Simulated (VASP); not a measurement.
# MoH3 (Pm-3m) in VASP: a series of runs

Runs on MoH3. Level: PBE. Tasks: single point, relaxation of cell and atoms.

All numbers are computed with VASP 6.6.1; they aren't measurements. Logs are shortened: lines on timing, memory, paths and dates and some standing lists are left out, and cuts for length are marked.

## 1. The cell of the first run

It takes space group Pm-3m (No. 221, cubic). Conventional cell: a = 3.531 Å, b = 3.531 Å, c = 3.531 Å, α = 90.00°, β = 90.00°, γ = 90.00°. H (site symmetry 4/mmm) has 2 Mo at 1.77 Å within 2.3 Å. Mo (site symmetry m-3m) has 6 H at 1.77 Å within 2.3 Å.

The cell was generated, and may not be a known phase.

## 2. Single point, PBE

INCAR

```
PREC = Accurate
ENCUT = 520
EDIFF = 1E-7
ISMEAR = 0
SIGMA = 0.1
LREAL = False
LASPH = True
NELM = 80
ALGO = Normal
ISIF = 2
LWAVE = False
LCHARG = True
GGA = PE
LELF = True
LVHAR = True
NBANDS = 16
```

KPOINTS

```
regular mesh
0
Gamma
  6 6 6
```

POSCAR

```
MoH3
1.0
    3.5308508332      0.0000000000      0.0000000000
    0.0000000000      3.5308508332      0.0000000000
    0.0000000000      0.0000000000      3.5308508332
H Mo
3 1
Direct
    0.5000000000      0.0000000000      0.0000000000
    0.0000000000      0.5000000000      0.0000000000
    0.0000000000      0.0000000000      0.5000000000
    0.0000000000      0.0000000000      0.0000000000
```

Potentials or basis: VASP PAW PBE potentials, release 64 (H, Mo_sv).

Command:

```bash
> cat potpaw_PBE.64/H/POTCAR potpaw_PBE.64/Mo_sv/POTCAR > POTCAR
> mpirun -np 1 vasp_std > vasp.out
```

OUTCAR:

```text
PREC = Accurate
   ENCUT = 520
   EDIFF = 1E-7
   ISMEAR = 0
   LREAL = False
   LASPH = True
   NELM = 80
   ISIF = 2
   GGA = PE

 ion  position               nearest neighbor table
   1  0.500  0.000  0.000-   4 1.77   4 1.77
   2  0.000  0.500  0.000-   4 1.77   4 1.77
   3  0.000  0.000  0.500-   4 1.77   4 1.77
   4  0.000  0.000  0.000-   1 1.77   2 1.77   3 1.77   3 1.77   2 1.77   1 1.77

  LATTYP: Found a simple cubic cell.
 ALAT       =     3.5308508332

  Lattice vectors:

 A1 = (   3.5308508332,   0.0000000000,   0.0000000000)
 A2 = (   0.0000000000,   3.5308508332,   0.0000000000)
 A3 = (   0.0000000000,   0.0000000000,   3.5308508332)

Analysis of symmetry for initial positions (statically):
=====================================================================
 Subroutine PRICEL returns:
 Original cell was already a primitive cell.

 Routine SETGRP: Setting up the symmetry group for a
 simple cubic supercell.

 Subroutine GETGRP returns: Found 48 space group operations
 (whereof 48 operations were pure point group operations)
 out of a pool of 48 trial point group operations.

The static configuration has the point symmetry O_h .

Analysis of symmetry for dynamics (positions and initial velocities):
=====================================================================
 Subroutine PRICEL returns:
 Original cell was already a primitive cell.

 Routine SETGRP: Setting up the symmetry group for a
 simple cubic supercell.

 Subroutine GETGRP returns: Found 48 space group operations
 (whereof 48 operations were pure point group operations)
 out of a pool of 48 trial point group operations.

The dynamic configuration has the point symmetry O_h .

 Subroutine INISYM returns: Found 48 space group operations
 (whereof 48 operations are pure point group operations),
 and found     1 'primitive' translations

----------------------------------------------------------------------------------------

                                     Primitive cell

  volume of cell :      44.0188

  direct lattice vectors                    reciprocal lattice vectors
     3.530850833  0.000000000  0.000000000     0.283217855  0.000000000  0.000000000
     0.000000000  3.530850833  0.000000000     0.000000000  0.283217855  0.000000000
     0.000000000  0.000000000  3.530850833     0.000000000  0.000000000  0.283217855

  length of vectors
     3.530850833  3.530850833  3.530850833     0.283217855  0.283217855  0.283217855

  position of ions in fractional coordinates (direct lattice)
     0.500000000  0.000000000  0.000000000
     0.000000000  0.500000000  0.000000000
     0.000000000  0.000000000  0.500000000
     0.000000000  0.000000000  0.000000000

  ion indices of the primitive-cell ions
   primitive index   ion index
                 1           1
                 2           2
                 3           3
                 4           4

----------------------------------------------------------------------------------------

 KPOINTS: regular mesh

Automatic generation of k-mesh.
 Grid dimensions read from file:
 generate k-points for:    6    6    6

 Generating k-lattice:

  Cartesian coordinates                     Fractional coordinates (reciprocal lattice)
     0.047202976  0.000000000  0.000000000     0.166666667  0.000000000  0.000000000
     0.000000000  0.047202976  0.000000000     0.000000000  0.166666667  0.000000000
     0.000000000  0.000000000  0.047202976     0.000000000  0.000000000  0.166666667

  Length of vectors
     0.047202976  0.047202976  0.047202976

  Shift w.r.t. Gamma in fractional coordinates (k-lattice)
     0.000000000  0.000000000  0.000000000

 Subroutine IBZKPT returns following result:
 ===========================================

 Found     20 irreducible k-points:

 Following reciprocal coordinates:
            Coordinates               Weight
  0.000000  0.000000  0.000000      1.000000
  0.166667  0.000000  0.000000      6.000000
  0.333333  0.000000  0.000000      6.000000
  0.500000  0.000000  0.000000      3.000000
  0.166667  0.166667  0.000000     12.000000
  0.333333  0.166667  0.000000     24.000000
[... 12 lines left out ...]
  0.500000  0.500000  0.333333      6.000000
  0.500000  0.500000  0.500000      1.000000
   k-points           NKPTS =     20   k-points in BZ     NKDIM =     20   number of bands    NBANDS=     16
   number of dos      NEDOS =    301   number of ions     NIONS =      4
   total plane-waves  NPLWV =  21952
   dimension x,y,z NGX =    28 NGY =   28 NGZ =   28
   dimension x,y,z NGXF=    56 NGYF=   56 NGZF=   56
   ions per type =               3   1
   NGX,Y,Z   is equivalent  to a cutoff of  13.18, 13.18, 13.18 a.u.
   NGXF,Y,Z  is equivalent  to a cutoff of  26.37, 26.37, 26.37 a.u.
 SYSTEM =  unknown system
   PREC   = accura    normal or accurate (medium, high low for compatibility)
   ISTART =      0    job   : 0-new  1-cont  2-samecut
   ICHARG =      2    charge: 1-file 2-atom 10-const
   ISPIN  =      1    spin polarized calculation?
   LNONCOLLINEAR =      F non collinear calculations
   LSORBIT =      F    spin-orbit coupling
   LASPH  =      T    aspherical Exc in radial PAW
   ENCUT  =  520.0 eV  38.22 Ry    6.18 a.u.   6.57  6.57  6.57*2*pi/ulx,y,z
   NELM   =     80;   NELMIN=  2; NELMDL= -5     # of ELM steps
   EDIFF  = 0.1E-06   stopping-criterion for ELM
   LREAL  =      F    real-space projection
   EDIFFG = 0.1E-05   stopping-criterion for IOM
   NSW    =      0    number of steps for IOM
   IBRION =     -1    ionic relax: 0-MD 1-quasi-New 2-CG
   NFREE  =      0    steps in history (QN), initial steepest desc. (CG)
   ISIF   =      2    stress and relaxation
   ISYM   =      2    0-nonsym 1-usesym 2-fastsym
   POTIM  = 0.5000    time-step for ionic-motion
   TEBEG  =    0.0;   TEEND  =   0.0 temperature during run
   PSTRESS=    0.0 pullay stress
   NELECT =      17.0000    total number of electrons
   NUPDOWN=      -1.0000    fix difference up-down
   EMIN   =  10.00;   EMAX   =-10.00  energy-range for DOS
   EFERMI =   0.00;   METHOD = LEGACY
   ISMEAR =     0;   SIGMA  =   0.10  broadening in eV -4-tet -1-fermi 0-gaus
   EFERMI_NEDOS =   21; number of points for ismear=-14 and -15
   IALGO  =     38    algorithm
   IMIX   =      4    mixing-type and parameters
     AMIX     =   0.40;   BMIX     =  1.00
     AMIX_MAG =   1.60;   BMIX_MAG =  1.00
  volume/ion in A,a.u.               =      11.00        74.26
  Fermi-wavevector in a.u.,A,eV,Ry     =   1.192189  2.252910 19.338158  1.421315
  Thomas-Fermi vector in A             =   2.328233
   LORBIT       =      0    0 simple, 1 ext, 2 COOP (PROOUT), +10 PAW based schemes
   GGA     = PE    functional components
   LHFCALC =     F    Hartree Fock is set to
   AEXX    =    0.0000 exact exchange contribution
   IVDW    =     0    specifies the selected vdW correction
   LEPSILON=     F    determine dielectric tensor
   LRPA    =     F    only Hartree local field effects (RPA)
 non-spin polarized calculation
 Gauss-broadening in eV      SIGMA  =   0.10
  energy-cutoff  :      520.00
  volume of cell :       44.02
 maximum number of plane-waves:      1213
 NGX is ok and might be reduce to    28

 number of electron      17.0000007 magnetization

 Free energy of the ion-electron system (eV)
  ---------------------------------------------------
  ext. energy  EPLUGINS =         0.00000000
  ---------------------------------------------------
  free energy    TOTEN  =       -17.90492051 eV

  energy without entropy =      -17.87480510  energy(sigma->0) =      -17.88986280

 E-fermi :   2.0766     XC(G=0):  -9.0410

 val. band max:        2.0713749482   @ k =   0.3333   0.3333   0.1667
 cond. band min:       2.1009001813   @ k =   0.3333   0.3333   0.1667
 fundamental gap:      0.0295252330
 Fermi energy:         2.0765974620

 k-point     1 :       0.0000    0.0000    0.0000
  band No.  band energies     occupation
      1     -59.0435      2.00000
      2     -33.0623      2.00000
      3     -33.0623      2.00000
      4     -33.0623      2.00000
      5      -4.9697      2.00000
      6      -3.5489      2.00000
[... 8 lines left out ...]
     15      12.7668      0.00000
     16      12.7668      0.00000

 k-point     2 :       0.1667    0.0000    0.0000
  band No.  band energies     occupation
      1     -59.0420      2.00000
      2     -33.0921      2.00000
      3     -33.0609      2.00000
      4     -33.0609      2.00000
      5      -4.6908      2.00000
      6      -3.5120      2.00000
[... 8 lines left out ...]
     15      12.7843      0.00000
     16      14.7688      0.00000

 k-point     3 :       0.3333    0.0000    0.0000
  band No.  band energies     occupation
      1     -59.0390      2.00000
      2     -33.1510      2.00000
      3     -33.0581      2.00000
      4     -33.0581      2.00000
      5      -4.2603      2.00000
      6      -3.4366      2.00000
[... 8 lines left out ...]
     15      12.8586      0.00000
     16      14.0114      0.00000

 k-point     4 :       0.5000    0.0000    0.0000
  band No.  band energies     occupation
      1     -59.0375      2.00000
      2     -33.1803      2.00000
      3     -33.0567      2.00000
      4     -33.0567      2.00000
      5      -4.0908      2.00000
      6      -3.3979      2.00000
[... 8 lines left out ...]
     15      13.2182      0.00000
     16      13.2182      0.00000
[... 248 lines left out ...]
 k-point    18 :       0.5000    0.3333    0.3333
  band No.  band energies     occupation
      1     -59.0287      2.00000
      2     -33.1702      2.00000
      3     -33.1400      2.00000
      4     -33.1395      2.00000
      5      -1.3280      2.00000
      6      -1.2491      2.00000
[... 8 lines left out ...]
     15      12.6557      0.00000
     16      12.7310      0.00000

 k-point    19 :       0.5000    0.5000    0.3333
  band No.  band energies     occupation
      1     -59.0273      2.00000
      2     -33.1685      2.00000
      3     -33.1685      2.00000
      4     -33.1381      2.00000
      5      -1.1834      2.00000
      6       0.2168      2.00000
[... 8 lines left out ...]
     15      12.4166      0.00000
     16      12.4166      0.00000

 k-point    20 :       0.5000    0.5000    0.5000
  band No.  band energies     occupation
      1     -59.0258      2.00000
      2     -33.1668      2.00000
      3     -33.1668      2.00000
      4     -33.1668      2.00000
      5       0.4758      2.00000
      6       0.4758      2.00000
[... 8 lines left out ...]
     15      12.5939      0.00000
     16      12.5939      0.00000

------------------------ aborting loop because EDIFF is reached ----------------------------------------

  FORCE on cell =-STRESS in cart. coord.  units (eV):
  Direction    XX          YY          ZZ          XY          YZ          ZX
  --------------------------------------------------------------------------------------
  -------------------------------------------------------------------------------------
  Total       -0.0815608     -0.0815608     -0.0815608      0.0000000      0.0000000     -0.0000000
  in kB       -2.9686155     -2.9686155     -2.9686155      0.0000000      0.0000000     -0.0000000
  external PRESSURE =      -2.9686155 kB  Pullay stress =       0.0000000 kB

 VOLUME and BASIS-vectors are now :
 -----------------------------------------------------------------------------
  energy-cutoff  :      520.00
  volume of cell :       44.02
      direct lattice vectors                 reciprocal lattice vectors
     3.530850833  0.000000000  0.000000000     0.283217855  0.000000000  0.000000000
     0.000000000  3.530850833  0.000000000     0.000000000  0.283217855  0.000000000
     0.000000000  0.000000000  3.530850833     0.000000000  0.000000000  0.283217855

 POSITION                                       TOTAL-FORCE (eV/Angst)
 -----------------------------------------------------------------------------------
      1.76543      0.00000      0.00000         0.000000      0.000000      0.000000
      0.00000      1.76543      0.00000         0.000000      0.000000      0.000000
      0.00000      0.00000      1.76543         0.000000      0.000000      0.000000
      0.00000      0.00000      0.00000         0.000000      0.000000      0.000000
 -----------------------------------------------------------------------------------
    total drift:                                0.000000     -0.000000     -0.000000

  FREE ENERGIE OF THE ION-ELECTRON SYSTEM (eV)
  ---------------------------------------------------
  free  energy   TOTEN  =       -17.9049205080 eV

  energy  without entropy=      -17.8748050970  energy(sigma->0) =      -17.88986280
```

It took 9.3 s on 1 thread of AMD EPYC 9R45 (Zen 5), shared host; peak memory 0.13 GiB.

Results:

- Free energy: -17.9049 eV
- Pressure: -0.3 GPa
- Band gap on the k mesh: zero (an odd number of electrons rules out a gap without spin polarisation)

Levels at points of the mesh, in eV from the Fermi level:
| k point | band 4 | band 5 | band 6 | band 7 | band 8 | band 9 | band 10 | band 11 | band 12 | band 13 |
| --- | --- | --- | --- | --- | --- | --- | --- | --- | --- | --- |
| (0.00, 0.00, 0.00) | -35.14 | -7.05 | -5.63 | -5.63 | 0.91 | 0.91 | 0.91 | 8.54 | 8.54 | 8.54 |
| (0.50, 0.00, 0.00) | -35.13 | -6.17 | -5.47 | -2.94 | 0.08 | 0.08 | 0.98 | 1.70 | 6.75 | 11.04 |
| (0.50, 0.50, 0.00) | -35.13 | -5.58 | -2.19 | -2.19 | -1.48 | 0.21 | 0.21 | 0.79 | 3.45 | 8.24 |
| (0.50, 0.50, 0.50) | -35.24 | -1.60 | -1.60 | -1.60 | -1.13 | -1.13 | -1.13 | 0.83 | 0.83 | 7.10 |

Caveat: an odd number of electrons without spin polarisation forces a metal; a magnetic or distorted state may lie lower.

## 3. Relaxation of cell and atoms, PBE

This run uses another cell than the first one, of 11.89 Å³/atom.

INCAR

```
SYSTEM = MoH3
  PREC = Accurate
  ENCUT = 600
  EDIFF = 1E-6
  ISMEAR = 0
  SIGMA = 0.1
  LREAL = .FALSE.
  LASPH = .TRUE.
  NELM = 100
  ALGO = Normal
  ISIF = 3
  LWAVE = .FALSE.
  LCHARG = .FALSE.
  GGA = PE
  IBRION = 2
  NSW = 90
  EDIFFG = -0.04
```

KPOINTS

```
Automatic mesh
0
G
  6 6 6
  0 0 0
```

POSCAR

```
MoH3
1.0
    3.6227471200      0.0000000000      0.0000000000
    0.0000000000      3.6227471200      0.0000000000
    0.0000000000      0.0000000000      3.6227471200
H Mo
3 1
Direct
    0.5000000000      0.0000000000      0.0000000000
    0.0000000000      0.5000000000      0.0000000000
    0.0000000000      0.0000000000      0.5000000000
    0.0000000000      0.0000000000      0.0000000000
```

Potentials or basis: VASP PAW PBE potentials, release 64 (H, Mo_sv).

Command:

```bash
> cat potpaw_PBE.64/H/POTCAR potpaw_PBE.64/Mo_sv/POTCAR > POTCAR
> mpirun -np 1 vasp_std > vasp.out
```

It took 18 s on 1 thread of AMD EPYC 9R45 (Zen 5), shared host; peak memory 0.15 GiB.

Results (log left out):

* Free energy: -17.9078 eV
* Relaxed volume: 10.99 Å³/atom
* Relaxed cell: a = 3.529 Å, b = 3.529 Å, c = 3.529 Å, α = 90.00°, β = 90.00°, γ = 90.00°
* Space group after relaxing (to 0.1 Å): Pm-3m (No. 221)
* Energy gained by relaxing: 16.3 meV/atom
* Ionic steps: 3
* Pressure after relaxing: -0.1 GPa
* Band gap on the k mesh: zero (an odd number of electrons rules out a gap without spin polarisation)

Step by step:
| step | energy change (eV) | largest force (eV/Å) | pressure (GPa) | volume (Å³) |
| --- | --- | --- | --- | --- |
| 1 | 0.0000 | 0.0000 | -5.38 | 47.55 |
| 2 | -0.0604 | 0.0000 | -1.62 | 44.85 |
| 3 | -0.0654 | 0.0000 | -0.10 | 43.96 |

Final structure:
```yaml
crystal:
  lattice:
    - [3.52919, 0.00000, 0.00000]
    - [0.00000, 3.52919, 0.00000]
    - [0.00000, 0.00000, 3.52919]
  atoms:
    - { symbol: H, position: [0.50000, 0.00000, 0.00000] }
    - { symbol: H, position: [0.00000, 0.50000, 0.00000] }
    - { symbol: H, position: [0.00000, 0.00000, 0.50000] }
    - { symbol: Mo, position: [0.00000, 0.00000, 0.00000] }
```

Levels at points of the mesh, in eV from the Fermi level:
```csv
k point,band 6,band 7,band 8,band 9,band 10,band 11
"(0.00, 0.00, 0.00)",-5.63,-5.63,0.91,0.91,0.91,8.55
"(0.50, 0.00, 0.00)",-5.48,-2.94,0.08,0.08,0.98,1.71
"(0.50, 0.50, 0.00)",-2.19,-2.19,-1.49,0.21,0.21,0.79
"(0.50, 0.50, 0.50)",-1.60,-1.60,-1.13,-1.13,-1.13,0.83
```

Caveat: an odd number of electrons without spin polarisation forces a metal; a magnetic or distorted state may lie lower.

[end of part 1 of 2]

The gap in the log of VASP goes by the Fermi energy; the results here count the filled bands.